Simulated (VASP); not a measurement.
Runs of VASP 6.6.1 on SiC. The structure is that of space group F-43m (No. 216), or close to it. The cells are those of the table. 

```tsv
task	cell	k mesh	gap on the mesh (eV)	pressure (GPa)
single point	a = 2.699 Å, angles 60.0°, 2 atoms	16 × 16 × 16	(a)	186.5
single point	a = 2.778 Å, angles 60.0°, 2 atoms	12 × 12 × 12	1.44	124.2
relaxation of cell and atoms	relaxed to 125 GPa from a = 2.778 Å, angles 60.0°, 2 atoms	12 × 12 × 12	1.44	125.0
single point	a = 2.637 Å, angles 60.0°, 2 atoms	16 × 16 × 16	1.24	(c)
single point	a = 2.970 Å, angles 60.0°, 2 atoms	16 × 16 × 16	1.62	29.5
single point	a = 2.863 Å, angles 60.0°, 2 atoms	16 × 16 × 16	(b)	74.4
```

Alike in all rows: level r2SCAN+rVV10; potentials or basis VASP PAW PBE potentials, release 64 (Si, C); no spin polarisation; cutoff (eV) 660; smearing gaussian 0.02 eV.

Fill in the values left out.

(a) 1.33; (b) 1.52; (c) 248.8.

Caveats: the PAW data sets were made with another functional, which shifts forces and pressure a little; the cell stands under pressure (at least some runs); the cell is relaxed towards a set pressure, so the run minimises the enthalpy, not the energy (at least some runs).

A k mesh can miss the band edges.

Cost: 6 timed runs behind this (inputs of 2 atoms) needed 88 s to 3.9 min of wall time each (median 2.4 min), on one MPI rank of Intel Xeon (Emerald Rapids) or Intel Xeon 8481C. Launch command: `mpirun -np 1 vasp_std > vasp.out`. The hosts were shared with other jobs.
